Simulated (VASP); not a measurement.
# EuNi3 (Pm-3m) in VASP: a series of runs, part 2 of 2

VASP 6.6.1. The steps go on from the part before.

## Step 4: Single point, PBE, collinear spin, ferromagnetic start

This run uses another cell than the first one, of 14.99 Å³/atom, 1.041 times its volume.

INCAR reads:

```
SYSTEM = EuNi3
  PREC = Accurate
  ENCUT = 520
  EDIFF = 1E-7
  ISMEAR = -1
  SIGMA = 0.05
  LREAL = .False.
  LASPH = .True.
  NELM = 150
  ALGO = Normal
  ISIF = 2
  LWAVE = .False.
  LCHARG = .False.
  ISPIN = 2
  MAGMOM = 7 1 1 1
  LORBIT = 11
  LMAXMIX = 6
  GGA = PE
  NBANDS = 36
```

KPOINTS reads:

```
Automatic mesh
0
Gamma
  7 7 7
  0 0 0
```

POSCAR reads:

```
EuNi3
1.0
    3.9136725914      0.0000000000      0.0000000000
    0.0000000000      3.9136725914      0.0000000000
    0.0000000000      0.0000000000      3.9136725914
Eu Ni
1 3
Direct
    0.0000000000      0.0000000000      0.0000000000
    0.5000000000      0.0000000000      0.5000000000
    0.0000000000      0.5000000000      0.5000000000
    0.5000000000      0.5000000000      0.0000000000
```

Potentials or basis: VASP PAW PBE potentials, release 64 (Eu, Ni).

Launch:

```console
cat potpaw_PBE.64/Eu/POTCAR potpaw_PBE.64/Ni/POTCAR > POTCAR
mpirun -np 1 vasp_std > vasp.out
```

OUTCAR:

```text
SYSTEM = EuNi3
   PREC = Accurate
   ENCUT = 520
   EDIFF = 1E-7
   ISMEAR = -1
   LREAL = .False.
   LASPH = .True.
   NELM = 150
   ISIF = 2
   ISPIN = 2
   LORBIT = 11
   GGA = PE

 ion  position               nearest neighbor table
   1  0.000  0.000  0.000-   2 2.77   3 2.77   4 2.77   2 2.77   3 2.77   3 2.77   4 2.77   3 2.77
                             2 2.77   4 2.77   2 2.77   4 2.77
   2  0.500  0.000  0.500-   1 2.77   3 2.77   4 2.77   1 2.77   4 2.77   3 2.77   4 2.77   4 2.77
                             1 2.77   3 2.77   1 2.77   3 2.77
   3  0.000  0.500  0.500-   1 2.77   2 2.77   4 2.77   1 2.77   4 2.77   1 2.77   2 2.77   1 2.77
                             2 2.77   4 2.77   4 2.77   2 2.77
   4  0.500  0.500  0.000-   1 2.77   2 2.77   3 2.77   2 2.77   3 2.77   1 2.77   2 2.77   2 2.77
                             1 2.77   3 2.77   3 2.77   1 2.77

  LATTYP: Found a simple cubic cell.
 ALAT       =     3.9136725914

  Lattice vectors:

 A1 = (   3.9136725914,   0.0000000000,   0.0000000000)
 A2 = (   0.0000000000,   3.9136725914,   0.0000000000)
 A3 = (   0.0000000000,   0.0000000000,   3.9136725914)

Analysis of symmetry for initial positions (statically):
=====================================================================
 Subroutine PRICEL returns:
 Original cell was already a primitive cell.

 Routine SETGRP: Setting up the symmetry group for a
 simple cubic supercell.

 Subroutine GETGRP returns: Found 48 space group operations
 (whereof 48 operations were pure point group operations)
 out of a pool of 48 trial point group operations.

The static configuration has the point symmetry O_h .

Analysis of symmetry for dynamics (positions and initial velocities):
=====================================================================
 Subroutine PRICEL returns:
 Original cell was already a primitive cell.

 Routine SETGRP: Setting up the symmetry group for a
 simple cubic supercell.

 Subroutine GETGRP returns: Found 48 space group operations
 (whereof 48 operations were pure point group operations)
 out of a pool of 48 trial point group operations.

The dynamic configuration has the point symmetry O_h .

Analysis of structural, dynamic, and magnetic symmetry:
=====================================================================
 Subroutine PRICEL returns:
 Original cell was already a primitive cell.

 Routine SETGRP: Setting up the symmetry group for a
 simple cubic supercell.

 Subroutine GETGRP returns: Found 48 space group operations
 (whereof 48 operations were pure point group operations)
 out of a pool of 48 trial point group operations.

The overall configuration has the point symmetry O_h .

 Subroutine INISYM returns: Found 48 space group operations
 (whereof 48 operations are pure point group operations),
 and found     1 'primitive' translations

----------------------------------------------------------------------------------------

                                     Primitive cell

  volume of cell :      59.9451

  direct lattice vectors                    reciprocal lattice vectors
     3.913672591  0.000000000  0.000000000     0.255514476  0.000000000  0.000000000
     0.000000000  3.913672591  0.000000000     0.000000000  0.255514476  0.000000000
     0.000000000  0.000000000  3.913672591     0.000000000  0.000000000  0.255514476

  length of vectors
     3.913672591  3.913672591  3.913672591     0.255514476  0.255514476  0.255514476
[... 86 lines left out ...]
   ISIF   =      2    stress and relaxation
   ISYM   =      2    0-nonsym 1-usesym 2-fastsym
   POTIM  = 0.5000    time-step for ionic-motion
   TEBEG  =    0.0;   TEEND  =   0.0 temperature during run
   PSTRESS=    0.0 pullay stress
   NELECT =      47.0000    total number of electrons
   NUPDOWN=      -1.0000    fix difference up-down
   EMIN   =  10.00;   EMAX   =-10.00  energy-range for DOS
   EFERMI =   0.00;   METHOD = LEGACY
   ISMEAR =    -1;   SIGMA  =   0.05  broadening in eV -4-tet -1-fermi 0-gaus
   EFERMI_NEDOS =   21; number of points for ismear=-14 and -15
   IALGO  =     38    algorithm
   IMIX   =      4    mixing-type and parameters
     AMIX     =   0.40;   BMIX     =  1.00
     AMIX_MAG =   1.60;   BMIX_MAG =  1.00
  volume/ion in A,a.u.               =      14.99       101.13
  Fermi-wavevector in a.u.,A,eV,Ry     =   1.509581  2.852694 31.005411  2.278833
  Thomas-Fermi vector in A             =   2.619884
   LORBIT       =     11    0 simple, 1 ext, 2 COOP (PROOUT), +10 PAW based schemes
   GGA     = PE    functional components
   LHFCALC =     F    Hartree Fock is set to
   AEXX    =    0.0000 exact exchange contribution
   IVDW    =     0    specifies the selected vdW correction
   LEPSILON=     F    determine dielectric tensor
   LRPA    =     F    only Hartree local field effects (RPA)
 spin polarized calculation
  energy-cutoff  :      520.00
  volume of cell :       59.95
 maximum number of plane-waves:      1630
 NGX is ok and might be reduce to    30
   NGX = 15   NGY = 15   NGZ = 15

 number of electron      47.0000000 magnetization      10.0000000

 number of electron      47.0000018 magnetization       5.9521085

 Free energy of the ion-electron system (eV)
  ---------------------------------------------------
  ext. energy  EPLUGINS =         0.00000000
  ---------------------------------------------------
  free energy    TOTEN  =       -27.52101600 eV

  energy without entropy =      -27.43555126  energy(sigma->0) =      -27.47828363

 E-fermi :   6.2769     XC(G=0): -12.1840

 val. band max:        6.2727327418   @ k =   0.2857   0.2857   0.1429
 cond. band min:       6.2779307880   @ k =   0.4286   0.1429   0.1429
 fundamental gap:      0.0051980462
 Fermi energy:         6.2769020443

 spin component 1

 k-point     1 :       0.0000    0.0000    0.0000
  band No.  band energies     occupation
      1     -34.4358      1.00000
      2     -13.0912      1.00000
      3     -13.0912      1.00000
      4     -13.0912      1.00000
      5      -0.4144      1.00000
      6       2.7330      1.00000
[... 749 lines left out ...]
     34      13.2620      0.00000
     35      13.2620      0.00000
 Fermi energy:         6.2769020443

 spin component 2

 k-point     1 :       0.0000    0.0000    0.0000
  band No.  band energies     occupation
      1     -31.5311      1.00000
      2     -11.0154      1.00000
      3     -11.0154      1.00000
      4     -11.0154      1.00000
      5      -0.1779      1.00000
      6       2.8224      1.00000
[... 749 lines left out ...]
     34      14.3230      0.00000
     35      14.3230      0.00000
 [bands above 35 left out]

------------------------ aborting loop because EDIFF is reached ----------------------------------------

  FORCE on cell =-STRESS in cart. coord.  units (eV):
  Direction    XX          YY          ZZ          XY          YZ          ZX
  --------------------------------------------------------------------------------------
  -------------------------------------------------------------------------------------
  Total       -0.1683657     -0.1683657     -0.1683657      0.0000000      0.0000000     -0.0000000
  in kB       -4.4999805     -4.4999805     -4.4999805      0.0000000      0.0000000     -0.0000000
  external PRESSURE =      -4.4999805 kB  Pullay stress =       0.0000000 kB

 VOLUME and BASIS-vectors are now :
 -----------------------------------------------------------------------------
  energy-cutoff  :      520.00
  volume of cell :       59.95
      direct lattice vectors                 reciprocal lattice vectors
     3.913672591  0.000000000  0.000000000     0.255514476  0.000000000  0.000000000
     0.000000000  3.913672591  0.000000000     0.000000000  0.255514476  0.000000000
     0.000000000  0.000000000  3.913672591     0.000000000  0.000000000  0.255514476

 POSITION                                       TOTAL-FORCE (eV/Angst)
 -----------------------------------------------------------------------------------
      0.00000      0.00000      0.00000         0.000000      0.000000      0.000000
      1.95684      0.00000      1.95684         0.000000      0.000000      0.000000
      0.00000      1.95684      1.95684         0.000000      0.000000      0.000000
      1.95684      1.95684      0.00000         0.000000      0.000000      0.000000
 -----------------------------------------------------------------------------------
    total drift:                                0.000000      0.000000     -0.000000

  FREE ENERGIE OF THE ION-ELECTRON SYSTEM (eV)
  ---------------------------------------------------
  free  energy   TOTEN  =       -27.5210160035 eV

  energy  without entropy=      -27.4355512554  energy(sigma->0) =      -27.47828363

 total charge

# of ion       s       p       d       f       tot
--------------------------------------------------
    1        2.096   5.709   0.720   6.376  14.900
    2        0.467   0.304   8.395   0.000   9.165
    3        0.467   0.304   8.395   0.000   9.165
    4        0.467   0.304   8.395   0.000   9.165
--------------------------------------------------
tot          3.496   6.621  25.903   6.376  42.396

 magnetization (x)

# of ion       s       p       d       f       tot
--------------------------------------------------
    1        0.001  -0.080   0.136   6.251   6.307
    2        0.007   0.020  -0.257   0.000  -0.229
    3        0.007   0.020  -0.257   0.000  -0.229
    4        0.007   0.020  -0.257   0.000  -0.229
--------------------------------------------------
tot          0.022  -0.020  -0.634   6.251   5.620
```

It took 3.7 min on 1 thread of Oxide Virtual Turin-like, shared host; peak memory 0.21 GiB.

Results:

| Property | Result |
| --- | --- |
| Free energy | -27.5210 eV |
| Pressure | -0.4 GPa |
| Net moment | 5.95 μB per cell |
| Site moments | Eu +6.31; Ni -0.23 μB |
| Valence electrons inside the program's atomic spheres | Eu 14.90; Ni 9.16 |

Levels at points of the mesh, in eV from the Fermi level:
Spin up:
| k point | band 23 | band 24 | band 25 | band 26 | band 27 | band 28 | band 29 | band 30 |
| --- | --- | --- | --- | --- | --- | --- | --- | --- |
| (0.00, 0.00, 0.00) | -0.39 | -0.16 | 0.11 | 0.11 | 0.11 | 2.78 | 2.78 | 3.58 |
Spin down:
| k point | band 17 | band 18 | band 19 | band 20 | band 21 | band 22 | band 23 | band 24 |
| --- | --- | --- | --- | --- | --- | --- | --- | --- |
| (0.00, 0.00, 0.00) | -0.39 | -0.20 | -0.20 | -0.20 | 3.00 | 3.00 | 3.01 | 3.01 |

Caveat: spin-orbit coupling is left out, which moves the levels of the heavy elements; without U or exact exchange the f levels are misplaced, which can close gaps and shift moments and volumes.

## Step 5: Single point, PBE, collinear spin, ferromagnetic start

This run uses another cell than the first one, of 15.57 Å³/atom, 1.082 times its volume.

INCAR reads:

```
SYSTEM = EuNi3
PREC = Accurate
ENCUT = 520
EDIFF = 1E-6
ISMEAR = -1
SIGMA = 0.05
LREAL = .False.
LASPH = .True.
NELM = 150
ALGO = Normal
ISIF = 2
LWAVE = .False.
LCHARG = .True.
ISPIN = 2
MAGMOM = 7 1 1 1
LORBIT = 11
LMAXMIX = 6
GGA = PE
LELF = .True.
LVHAR = .True.
NBANDS = 36
```

KPOINTS is that of step 4.

POSCAR reads:

```
EuNi3
1.0
    3.9641771630      0.0000000000      0.0000000000
    0.0000000000      3.9641771630      0.0000000000
    0.0000000000      0.0000000000      3.9641771630
Eu Ni
1 3
Direct
    0.0000000000      0.0000000000      0.0000000000
    0.5000000000      0.0000000000      0.5000000000
    0.0000000000      0.5000000000      0.5000000000
    0.5000000000      0.5000000000      0.0000000000
```

Launch:

```console
cat potpaw_PBE.64/Eu/POTCAR potpaw_PBE.64/Ni/POTCAR > POTCAR
mpirun -np 1 vasp_std > vasp.out
```

Run time: 3.8 min. Hardware: 1 thread of Oxide Virtual Turin-like, shared host; peak memory 0.21 GiB.

Results (log left out):

```
Free energy                                           : -27.4892 eV
Pressure                                              : -3.8 GPa
Net moment                                            : 5.95 μB per cell
Site moments                                          : Eu +6.32; Ni -0.24 μB
Valence electrons inside the program's atomic spheres : Eu 14.86; Ni 9.12
```

Levels at points of the mesh, in eV from the Fermi level:
Spin up:
| k point | band 23 | band 24 | band 25 | band 26 | band 27 | band 28 | band 29 | band 30 |
| --- | --- | --- | --- | --- | --- | --- | --- | --- |
| (0.00, 0.00, 0.00) | -0.37 | -0.14 | 0.11 | 0.11 | 0.11 | 2.69 | 2.69 | 3.46 |
Spin down:
```csv
k point,band 18,band 19,band 20,band 21,band 22,band 23
"(0.00, 0.00, 0.00)",-0.22,-0.22,-0.22,2.90,2.90,2.98
```

Caveat: spin-orbit coupling is left out, which moves the levels of the heavy elements; without U or exact exchange the f levels are misplaced, which can close gaps and shift moments and volumes. The state reached can hang on the start; a lower one may exist.

## Step 6: Overview

```tsv
cell	gap on the mesh (eV)	pressure (GPa)	moment (μB)
a = 3.862 Å, 4 atoms	none	3.8	5.95
a = 3.888 Å, 4 atoms	none	1.4	5.95
a = 3.914 Å, 4 atoms	none	-0.4	5.95
a = 3.964 Å, 4 atoms	none	-3.8	5.95
```

Alike in all rows: task single point; level PBE; potentials or basis VASP PAW PBE potentials, release 64 (Eu, Ni); spin collinear, ferromagnetic start; k mesh 7 × 7 × 7; cutoff (eV) 520; smearing fermi-dirac 0.05 eV.

Caveats: spin-orbit coupling is left out, which moves the levels of the heavy elements; without U or exact exchange the f levels are misplaced, which can close gaps and shift moments and volumes.

Absolute energies hang on the potentials; compare differences alone.
